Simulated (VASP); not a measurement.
Here is a VASP 6.6.1 calculation.

INCAR

```
SYSTEM = NaHF2
ALGO     = Normal         ! electronic algorithm
EDIFF    = 1E-7           ! SCF threshold, eV
ENCUT    = 520            ! plane-wave cutoff, eV
GGA      = PS             ! functional
ISIF     = 2              ! what is computed and relaxed
ISMEAR   = 0              ! smearing method
LASPH    = .True.         ! aspherical terms in the spheres
LCHARG   = .True.         ! write CHGCAR
LELF     = .True.         ! ELF
LREAL    = .False.        ! projectors in reciprocal space
LVHAR    = .True.       
LWAVE    = .False.        ! write WAVECAR
NBANDS   = 19             ! bands
NELM     = 100            ! most SCF steps
PREC     = Accurate       ! precision mode
SIGMA    = 0.01           ! smearing width, eV
```

File KPOINTS:

```
k-points
0
Gamma
  8 8 8
  0 0 0
```

File POSCAR:

```
NaHF2
1.0
    1.5643968369      0.9032049349      4.5909267244
   -1.5643968369      0.9032049349      4.5909267244
    0.0000000000     -1.8064098698      4.5909267244
Na H F
1 1 2
Direct
    0.0000000000      0.0000000000      0.0000000000
    0.5000000000      0.5000000000      0.5000000000
    0.4184624964      0.4184624964      0.4184624964
    0.5815375036      0.5815375036      0.5815375036
```

Potentials or basis: VASP PAW PBE potentials, release 64 (Na_pv, H, F).

Launch:

```console
$ cat potpaw_PBE.64/Na_pv/POTCAR potpaw_PBE.64/H/POTCAR potpaw_PBE.64/F/POTCAR > POTCAR
$ mpirun -np 1 vasp_std > vasp.out
```

Task: What does it give for the largest force?

Result: 0.037 eV/Å.

Task: Predict the band gap on the k mesh.

Result: 7.58 eV (least direct gap 7.83 eV).

Task: Predict the pressure.

Result: 10.2 GPa.

Forces on the atoms (eV/Å):
```
Na   0.000  0.000  0.000
H    0.000  0.000  0.000
F    0.000  0.000 -0.037
F    0.000  0.000  0.037
```

Caveat: the cell stands under pressure; the PAW data sets were made with another functional, which shifts forces and pressure a little. A k mesh can miss the band edges.

The PBEsol single point behind this (4 atoms in its input) needed 92 s of wall time on one MPI rank of Intel Xeon 8481C. The host was shared, so the time is rough.
